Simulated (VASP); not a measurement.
Input of a VASP 6.6.1 run:

Contents of INCAR:

```
ALGO = Normal
DIPOL = 0.5 0.5 0.500
EDIFF = 1E-6
ENCUT = 400
GGA = PE
GGA_COMPAT = False
IDIPOL = 3
ISIF = 2
ISMEAR = 0
IVDW = 12
LASPH = True
LCHARG = True
LDIPOL = True
LELF = True
LREAL = False
LVACPOTAV = True
LVHAR = True
LWAVE = False
NBANDS = 20
NELM = 120
NELMDL = -8
PREC = Accurate
SIGMA = 0.1
```

The input KPOINTS:

```
k-points
0
Gamma
  6 6 1
```

File POSCAR:

```
CdBrCl
1.0
    3.2969446400      0.0000000000      0.0000000000
   -1.6484723200      2.8552378131      0.0000000000
    0.0000000000      0.0000000000     32.0000000000
Cd Cl Br
1 1 1
Direct
    0.0000000000      0.0000000000      0.5000000000
    0.3333333333      0.6666666667      0.5483631793
    0.3333333333      0.6666666667      0.4516368207
```

Potentials or basis: VASP PAW PBE potentials, release 64 (Cd, Cl, Br).

Command:

```bash
$ cat potpaw_PBE.64/Cd/POTCAR potpaw_PBE.64/Cl/POTCAR potpaw_PBE.64/Br/POTCAR > POTCAR
$ mpirun -np 1 vasp_std > vasp.out
```

Estimate the largest force.

5.116 eV/Å.

Predict the dispersion energy per atom.

-0.273 eV.

Estimate the band gap on the k mesh.

3.52 eV.

Forces in eV/Å, atoms in the order of the input:
```
Cd   0.000  0.000  2.051
Cl   0.000  0.000  3.065
Br   0.000  0.000 -5.116
```

The PBE+D3(BJ) single point behind this (3 atoms in its input) took 2.1 min of wall time on one MPI rank of Intel Xeon (Emerald Rapids). The host was shared with other jobs.
